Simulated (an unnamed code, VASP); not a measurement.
## BeSiSb2: VASP beside the unnamed code

The input INCAR:

```
SYSTEM = BeSiSb2
  PREC = Accurate
  ENCUT = 520
  EDIFF = 1E-6
  ISMEAR = -1
  SIGMA = 0.02
  LREAL = .FALSE.
  LASPH = .TRUE.
  NELM = 100
  ALGO = Normal
  ISIF = 2
  LWAVE = .FALSE.
  LCHARG = .FALSE.
  GGA = PE
  NBANDS = 26
```

The input KPOINTS:

```
regular mesh
0
G
  6 6 2
  0 0 0
```

Contents of POSCAR:

```
BeSiSb2
1.0
    4.1682974032      0.0000000000      0.0000000000
    0.0000000000      4.1682974032      0.0000000000
    0.0000000000      0.0000000000     11.4383195721
Be Sb Si
2 4 2
Direct
    0.5000000000      0.0000000000      0.8882193987
    0.0000000000      0.5000000000      0.1117806013
    0.5000000000      0.5000000000      0.0000000000
    0.0000000000      0.0000000000      0.2246233559
    0.5000000000      0.5000000000      0.5000000000
    0.0000000000      0.0000000000      0.7753766441
    0.5000000000      0.0000000000      0.3610628851
    0.0000000000      0.5000000000      0.6389371149
```

Input for the unnamed code:

```yaml
crystal:
  lattice:
    - [4.1682974032, 0.0, 0.0]
    - [0.0, 4.1682974032, 0.0]
    - [0.0, 0.0, 11.4383195721]
  atoms:
    - { symbol: Be, position: [0.5, 0.0, 0.8882193987] }
    - { symbol: Sb, position: [0.5, 0.5, 0.0] }
    - { symbol: Be, position: [0.0, 0.5, 0.1117806013] }
    - { symbol: Sb, position: [0.0, 0.0, 0.2246233559] }
    - { symbol: Si, position: [0.5, 0.0, 0.3610628851] }
    - { symbol: Sb, position: [0.5, 0.5, 0.5] }
    - { symbol: Si, position: [0.0, 0.5, 0.6389371149] }
    - { symbol: Sb, position: [0.0, 0.0, 0.7753766441] }
kpoints:
  mp_grid: { grid: [6, 6, 2] }
  band_path:
    path:
      - [[0.0, 0.0, 0.0], [6.135253282338e-51, 0.5, 9.04894988461e-35], [0.5, 0.5, -1.512705055302e-18], [0.0, 0.0, 0.0], [2.087278866389e-36, 2.760240362656e-52, 0.5], [2.087278866389e-36, 0.5, 0.5], [0.5, 0.5, 0.5], [2.087278866389e-36, 2.760240362656e-52, 0.5]]
      - [[6.135253282338e-51, 0.5, 9.04894988461e-35], [2.087278866389e-36, 0.5, 0.5]]
      - [[0.5, 0.5, -1.512705055302e-18], [0.5, 0.5, 0.5]]
    npoints: 10
hamiltonian:
  xc: pbe
scf:
  occupations: { method: fermi_dirac, width: 0.02 }
  n_extra_bands: 6
output:
  forces: true
  stress: true
  eigenvalues: true
  write_density: true
  write_potential: true
  elf: true
  volumetric_format: npy
```

Alike in both runs: task single point; functional PBE; k mesh 6 × 6 × 2; occupations fermi-dirac, width 0.02 eV; no spin polarisation.

```csv
,VASP,unnamed code
version,VASP 6.6.1,unnamed code
potentials or method,"VASP PAW PBE potentials, release 64 (Be, Sb, Si)","plane waves, PAW"
plane-wave cutoff (eV),520,420
valence electrons in the cell,32,72
```

```tsv
	VASP	unnamed code	unnamed code less VASP
pressure (GPa)	1.3	1.1	-0.23
rms of the force components (eV/Å)	0.067	0.056	-0.0104
```

VASP's potentials hold 32 valence electrons a cell and the unnamed code's 72, so a difference there can come from the potentials and not from the codes.

Neither program's run includes spin-orbit coupling.

Time and hardware:

|  | VASP | unnamed code |
| --- | --- | --- |
| wall time | not given | 20 s |
| run on | 1 core | 2 threads |
| processor | Intel Xeon 6975P-C (Granite Rapids) | AMD EPYC 7R13 (Zen 3) |
| launch command | `mpirun -np 1 vasp_std > vasp.out` | `dft run input.yaml --threads 2 --pin off --max-ram 20275MiB --backend cpu --events-out ev --progress --plain --runs-dir out` |

Each run was timed once on a shared host, so it is rough. A run may also have computed things that aren't shown. The unnamed code was a development build. These times show the scale of the cost.
